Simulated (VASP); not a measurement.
Input of a VASP 6.6.1 run:

File INCAR:

```
SYSTEM = BN
PREC     = Accurate       ! precision mode
ENCUT    = 600            ! plane-wave cutoff, eV
EDIFF    = 1E-6           ! SCF threshold, eV
ISMEAR   = -1             ! smearing method
SIGMA    = 0.02           ! smearing width, eV
LREAL    = .False.        ! projectors in reciprocal space
LASPH    = .True.         ! aspherical terms in the spheres
NELM     = 120            ! most SCF steps
ALGO     = Normal         ! electronic algorithm
ISIF     = 2              ! what is computed and relaxed
LWAVE    = .False.        ! write WAVECAR
LCHARG   = .False.        ! write CHGCAR
GGA      = PE             ! functional
NBANDS   = 16             ! bands
GGA_COMPAT= .False.
```

Contents of KPOINTS:

```
Automatic mesh
0
Gamma
  13 13 5
  0 0 0
```

File POSCAR:

```
BN
1.0
    2.5400000000      0.0000000000      0.0000000000
   -1.2700000000      2.1997045256      0.0000000000
    0.0000000000      0.0000000000      6.5320200000
B N
2 2
Direct
    0.3333333333      0.6666666667      0.2500000000
    0.6666666667      0.3333333333      0.7500000000
    0.3333333333      0.6666666667      0.7500000000
    0.6666666667      0.3333333333      0.2500000000
```

Potentials or basis: VASP PAW PBE potentials, release 64 (B, N).

The run is started by

```console
$ cat potpaw_PBE.64/B/POTCAR potpaw_PBE.64/N/POTCAR > POTCAR
$ mpirun -np 1 vasp_std > vasp.out
```

Question: What does it give for the band gap on the k mesh?

Answer: 4.19 eV (least direct gap 4.53 eV).

Question: Estimate the pressure.

Answer: -6.5 GPa.

Stress tensor (GPa, compression positive):
```
-11.29   0.00   0.00
  0.00 -11.29   0.00
  0.00   0.00   3.17
```

Caveat: the cell differs from its parent crystal (z stretched by -1 %, then relaxed in part); the stress differs along the axes, from -11 to 3 GPa; this functional lacks dispersion, which binds layers or chains, so the pressure and a relaxed spacing across them are unreliable. A k mesh can miss the band edges.

Time and hardware: the PBE single point behind this (4 atoms in its input) took 22 s of wall time on one MPI rank of Intel Xeon 8481C. The host was shared with other jobs.
